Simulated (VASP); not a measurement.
# Rb4O (I4/m) in VASP: further runs, part 2 of 2

VASP 6.6.1.

### Step 3. Relaxation of cell and atoms, PBE

Contents of INCAR:

```
SYSTEM = Rb4O
PREC     = Accurate       ! precision mode
ENCUT    = 600            ! plane-wave cutoff, eV
EDIFF    = 1E-7           ! SCF threshold, eV
ISMEAR   = 0              ! smearing method
SIGMA    = 0.1            ! smearing width, eV
LREAL    = .FALSE.        ! projectors in reciprocal space
LASPH    = .TRUE.         ! aspherical terms in the spheres
NELM     = 80             ! most SCF steps
ALGO     = Normal         ! electronic algorithm
ISIF     = 3              ! what is computed and relaxed
LWAVE    = .FALSE.        ! write WAVECAR
LCHARG   = .FALSE.        ! write CHGCAR
GGA      = PE             ! functional
IBRION   = 2              ! ionic algorithm
NSW      = 90             ! ionic steps
EDIFFG   = -0.04          ! ionic threshold
```

Contents of KPOINTS:

```
regular mesh
0
G
  4 4 4
  0 0 0
```

Contents of POSCAR:

```
Rb4O
1.0
   -3.9909547500      3.9909547500      2.4939450600
    3.9909547500     -3.9909547500      2.4939450600
    3.9909547500      3.9909547500     -2.4939450600
Rb O
4 1
Direct
    0.5981912200      0.8028434700      0.4010346800
    0.8028434700      0.4018087800      0.2046522500
    0.1971565300      0.5981912200      0.7953477500
    0.4018087800      0.1971565300      0.5989653200
    0.0000000000      0.0000000000      0.0000000000
```

Potentials or basis: VASP PAW PBE potentials, release 64 (Rb_sv, O).

Launch:

```console
$ cat potpaw_PBE.64/Rb_sv/POTCAR potpaw_PBE.64/O/POTCAR > POTCAR
$ mpirun -np 1 vasp_std > vasp.out
```

OUTCAR:

```text
SYSTEM = Rb4O
   PREC = Accurate
   ENCUT = 600
   EDIFF = 1E-7
   ISMEAR = 0
   LREAL = .FALSE.
   LASPH = .TRUE.
   NELM = 80
   ISIF = 3
   GGA = PE
   IBRION = 2
   NSW = 90
   EDIFFG = -0.04

 ion  position               nearest neighbor table
   1  0.598  0.803  0.401-   4 3.52   2 3.52   2 3.52   3 3.52   3 3.52   5 3.56   5 3.56   5 3.57
                             4 3.58   4 3.58   3 3.59   2 3.59   3 5.05   2 5.05   4 5.08
   2  0.803  0.402  0.205-   3 3.52   1 3.52   1 3.52   4 3.52   4 3.52   5 3.56   5 3.56   5 3.57
                             3 3.58   3 3.58   4 3.59   1 3.59   4 5.05   1 5.05   3 5.08
   3  0.197  0.598  0.795-   2 3.52   4 3.52   4 3.52   1 3.52   1 3.52   5 3.56   5 3.56   5 3.57
                             2 3.58   2 3.58   1 3.59   4 3.59   1 5.05   4 5.05   2 5.08
   4  0.402  0.197  0.599-   1 3.52   3 3.52   3 3.52   2 3.52   2 3.52   5 3.56   5 3.56   5 3.57
                             1 3.58   1 3.58   2 3.59   3 3.59   2 5.05   3 5.05   1 5.08
   5  0.000  0.000  0.000-   1 3.56   4 3.56   1 3.56   4 3.56   3 3.56   2 3.56   3 3.56   2 3.56
                             2 3.57   3 3.57   1 3.57   4 3.57

  LATTYP: Found a body centered tetragonal cell.
 ALAT       =     7.9819095000
 C/A-ratio  =     0.6248993577

  Lattice vectors:

 A1 = (  -3.9909547500,   3.9909547500,   2.4939450600)
 A2 = (   3.9909547500,  -3.9909547500,   2.4939450600)
 A3 = (   3.9909547500,   3.9909547500,  -2.4939450600)

Analysis of symmetry for initial positions (statically):
=====================================================================
 Subroutine PRICEL returns:
 Original cell was already a primitive cell.

 Routine SETGRP: Setting up the symmetry group for a
 body centered tetragonal supercell.

 Subroutine GETGRP returns: Found  8 space group operations
 (whereof  8 operations were pure point group operations)
 out of a pool of 16 trial point group operations.

The static configuration has the point symmetry C_4h.

Analysis of symmetry for dynamics (positions and initial velocities):
=====================================================================
 Subroutine PRICEL returns:
 Original cell was already a primitive cell.

 Routine SETGRP: Setting up the symmetry group for a
 body centered tetragonal supercell.

 Subroutine GETGRP returns: Found  8 space group operations
 (whereof  8 operations were pure point group operations)
 out of a pool of 16 trial point group operations.

The dynamic configuration has the point symmetry C_4h.

 Subroutine INISYM returns: Found  8 space group operations
 (whereof  8 operations are pure point group operations),
 and found     1 'primitive' translations

----------------------------------------------------------------------------------------

                                     Primitive cell

  volume of cell :     158.8914

  direct lattice vectors                    reciprocal lattice vectors
    -3.990954750  3.990954750  2.493945060     0.000000000  0.125283305  0.200485571
     3.990954750 -3.990954750  2.493945060     0.125283305  0.000000000  0.200485571
     3.990954750  3.990954750 -2.493945060     0.125283305  0.125283305  0.000000000

  length of vectors
     6.170510643  6.170510643  6.170510643     0.236411444  0.236411444  0.177177349

  position of ions in fractional coordinates (direct lattice)
     0.598191220  0.802843470  0.401034680
     0.802843470  0.401808780  0.204652250
     0.197156530  0.598191220  0.795347750
     0.401808780  0.197156530  0.598965320
     0.000000000  0.000000000  0.000000000
[... 50 lines left out ...]
  0.500000  0.500000  0.500000      1.000000
   k-points           NKPTS =     14   k-points in BZ     NKDIM =     14   number of bands    NBANDS=     25
   number of dos      NEDOS =    301   number of ions     NIONS =      5
   total plane-waves  NPLWV = 125000
   dimension x,y,z NGX =    50 NGY =   50 NGZ =   50
   dimension x,y,z NGXF=   100 NGYF=  100 NGZF=  100
   ions per type =               4   1
   NGX,Y,Z   is equivalent  to a cutoff of  13.47, 13.47, 13.47 a.u.
   NGXF,Y,Z  is equivalent  to a cutoff of  26.94, 26.94, 26.94 a.u.
 SYSTEM =  Rb4O
   PREC   = accura    normal or accurate (medium, high low for compatibility)
   ISTART =      0    job   : 0-new  1-cont  2-samecut
   ICHARG =      2    charge: 1-file 2-atom 10-const
   ISPIN  =      1    spin polarized calculation?
   LNONCOLLINEAR =      F non collinear calculations
   LSORBIT =      F    spin-orbit coupling
   LASPH  =      T    aspherical Exc in radial PAW
   ENCUT  =  600.0 eV  44.10 Ry    6.64 a.u.  12.32 12.32 12.32*2*pi/ulx,y,z
   NELM   =     80;   NELMIN=  2; NELMDL= -5     # of ELM steps
   EDIFF  = 0.1E-06   stopping-criterion for ELM
   LREAL  =      F    real-space projection
   EDIFFG = -.4E-01   stopping-criterion for IOM
   NSW    =     90    number of steps for IOM
   IBRION =      2    ionic relax: 0-MD 1-quasi-New 2-CG
   NFREE  =      1    steps in history (QN), initial steepest desc. (CG)
   ISIF   =      3    stress and relaxation
   ISYM   =      2    0-nonsym 1-usesym 2-fastsym
   POTIM  = 0.5000    time-step for ionic-motion
   TEBEG  =    0.0;   TEEND  =   0.0 temperature during run
   PSTRESS=    0.0 pullay stress
   NELECT =      42.0000    total number of electrons
   NUPDOWN=      -1.0000    fix difference up-down
   EMIN   =  10.00;   EMAX   =-10.00  energy-range for DOS
   EFERMI =   0.00;   METHOD = LEGACY
   ISMEAR =     0;   SIGMA  =   0.10  broadening in eV -4-tet -1-fermi 0-gaus
   EFERMI_NEDOS =   21; number of points for ismear=-14 and -15
   IALGO  =     38    algorithm
   IMIX   =      4    mixing-type and parameters
     AMIX     =   0.40;   BMIX     =  1.00
     AMIX_MAG =   1.60;   BMIX_MAG =  1.00
  volume/ion in A,a.u.               =      31.78       214.45
  Fermi-wavevector in a.u.,A,eV,Ry     =   1.050649  1.985439 15.018980  1.103864
  Thomas-Fermi vector in A             =   2.185661
   LORBIT       =      0    0 simple, 1 ext, 2 COOP (PROOUT), +10 PAW based schemes
   GGA     = PE    functional components
   LHFCALC =     F    Hartree Fock is set to
   AEXX    =    0.0000 exact exchange contribution
   IVDW    =     0    specifies the selected vdW correction
   LEPSILON=     F    determine dielectric tensor
   LRPA    =     F    only Hartree local field effects (RPA)
 conjugate gradient relaxation of ions
 non-spin polarized calculation
 Gauss-broadening in eV      SIGMA  =   0.10
  energy-cutoff  :      600.00
  volume of cell :      158.89
 maximum number of plane-waves:      5314
 NGX is ok and might be reduce to    50

--------------------------------------- Ionic step        1  -------------------------------------------

 number of electron      41.9999997 magnetization

 Free energy of the ion-electron system (eV)
  ---------------------------------------------------
  ext. energy  EPLUGINS =         0.00000000
  ---------------------------------------------------
  free energy    TOTEN  =        -6.71574274 eV

  energy without entropy =       -6.69187054  energy(sigma->0) =       -6.70380664

------------------------ aborting loop because EDIFF is reached ----------------------------------------

  FORCE on cell =-STRESS in cart. coord.  units (eV):
  Direction    XX          YY          ZZ          XY          YZ          ZX
  --------------------------------------------------------------------------------------
  -------------------------------------------------------------------------------------
  Total        5.6070166      5.6070166      5.4241664      0.0000000      0.0000000     -0.0000000
  in kB       56.5381956     56.5381956     54.6944308      0.0000003      0.0000000     -0.0000000
  external PRESSURE =      55.9236074 kB  Pullay stress =       0.0000000 kB
[... 98 lines left out ...]
  FREE ENERGIE OF THE ION-ELECTRON SYSTEM (eV)
  ---------------------------------------------------
  free  energy   TOTEN  =        -8.3753218121 eV

  energy  without entropy=       -8.3676503819  energy(sigma->0) =       -8.37148610

[... ionic steps 4 to 38 ...]

--------------------------------------- Ionic step       39  -------------------------------------------

 number of electron      41.9999990 magnetization

------------------------ aborting loop because EDIFF is reached ----------------------------------------
[... 73 lines left out ...]
--------------------------------------- Ionic step       41  -------------------------------------------

 number of electron      42.0000002 magnetization

 Free energy of the ion-electron system (eV)
  ---------------------------------------------------
  ext. energy  EPLUGINS =         0.00000000
  ---------------------------------------------------
  free energy    TOTEN  =       -10.59857412 eV

  energy without entropy =      -10.57889764  energy(sigma->0) =      -10.58873588

 E-fermi :   1.2313     XC(G=0):  -6.9052

 val. band max:        1.2210063708   @ k =  -0.2500   0.2500   0.0000
 cond. band min:       1.2677726311   @ k =   0.5000   0.2500   0.0000
 fundamental gap:      0.0467662603
 Fermi energy:         1.2312790435

 k-point     1 :       0.0000    0.0000    0.0000
  band No.  band energies     occupation
      1     -27.3870      2.00000
      2     -27.2763      2.00000
      3     -27.2763      2.00000
      4     -27.1707      2.00000
      5     -14.5711      2.00000
      6     -12.1031      2.00000
[... 413 lines left out ...]
  FREE ENERGIE OF THE ION-ELECTRON SYSTEM (eV)
  ---------------------------------------------------
  free  energy   TOTEN  =       -10.5985741237 eV

  energy  without entropy=      -10.5788976387  energy(sigma->0) =      -10.58873588

 reached required accuracy - stopping structural energy minimisation
```

It took 61 min on 1 thread of Intel Xeon Platinum 8259CL at 2.50GHz (Skylake/Cascade Lake), shared host; peak memory 0.39 GiB.

What came out:

```yaml
Free_energy: -10.5986 eV
Relaxed_volume: 44.22 Å³/atom
Relaxed_cell: a = 7.840 Å, b = 7.840 Å, c = 7.840 Å, α = 93.41°, β = 93.41°, γ = 151.77°
Space_group_after_relaxing_to_0.1_Å: I4/m (No. 87)
Energy_gained_by_relaxing: 776.6 meV/atom
Ionic_steps: 41
Pressure_after_relaxing: 0.1 GPa
Largest_force_after_relaxing: 0.007 eV/Å
Band_gap_on_the_k_mesh: zero (bands 21 and 22 overlap by 1.40 eV)
```

Forces in eV/Å, atoms in the order of the input:
```
Rb   0.007 -0.004  0.000
Rb   0.004  0.007  0.000
Rb  -0.004 -0.007  0.000
Rb  -0.007  0.004  0.000
O    0.000  0.000  0.000
```

Step by step:
```tsv
step	energy change (eV)	largest force (eV/Å)	pressure (GPa)	volume (Å³)
1	0.0000	1.4015	5.59	158.89
3	-1.6596	0.3009	-0.11	238.81
5	-1.6657	0.2585	-0.30	245.16
7	-1.7945	0.2797	-0.11	232.21
9	-1.5815	1.5248	3.20	173.57
11	-1.9734	0.6557	0.61	205.41
13	-2.2425	0.8387	0.83	199.02
15	-1.5879	0.8996	8.29	163.86
17	-2.6700	0.5539	3.60	178.17
19	-2.7783	0.5684	3.04	182.85
21	-3.0066	0.3864	2.61	194.75
23	-3.2279	0.4481	-1.36	257.61
25	-3.3459	0.3749	-0.21	234.39
27	-3.3993	0.2743	-0.05	237.32
29	-3.5086	0.2591	-0.12	238.15
31	-3.5557	0.1039	-0.71	240.49
33	-3.6622	0.2413	-0.24	237.14
35	-3.7648	0.4984	1.28	214.24
37	-3.8324	0.2964	0.96	213.64
39	-3.8663	0.0291	0.58	212.85
41	-3.8828	0.0075	0.06	221.09
```

Final structure:
```
Rb O
1.0
    -5.37635    5.37635    1.91218
     5.37635   -5.37635    1.91218
     5.37635    5.37635   -1.91218
Rb O
4 1
Direct
  0.51193 0.71524 0.22717
  0.71524 0.48807 0.20331
  0.28476 0.51193 0.79669
  0.48807 0.28476 0.77283
  0.00000 0.00000 0.00000
```

Levels at points of the mesh, in eV from the Fermi level:
```tsv
k point	band 17	band 18	band 19	band 20	band 21	band 22	band 23	band 24	band 25
(0.00, 0.00, 0.00)	-12.06	-1.84	-1.72	-1.72	-1.19	0.55	0.61	1.23	1.23
(0.50, 0.00, 0.00)	-12.04	-1.79	-1.55	-1.55	0.77	0.84	1.10	1.62	2.25
(0.50, 0.50, 0.00)	-12.10	-1.99	-1.65	-1.19	-0.90	-0.64	0.73	1.37	2.56
(0.50, 0.50, 0.50)	-12.16	-1.77	-1.77	-1.19	-0.57	-0.20	-0.20	1.23	2.95
```

Caveat: the k points lie up to 0.44 Å⁻¹ apart in the final cell, too coarse for converged energies and pressures of a metal; the volume moved by over 15 % at a fixed basis, so the end points are rough.

The gap in the log of VASP goes by the Fermi energy; the results here count the filled bands.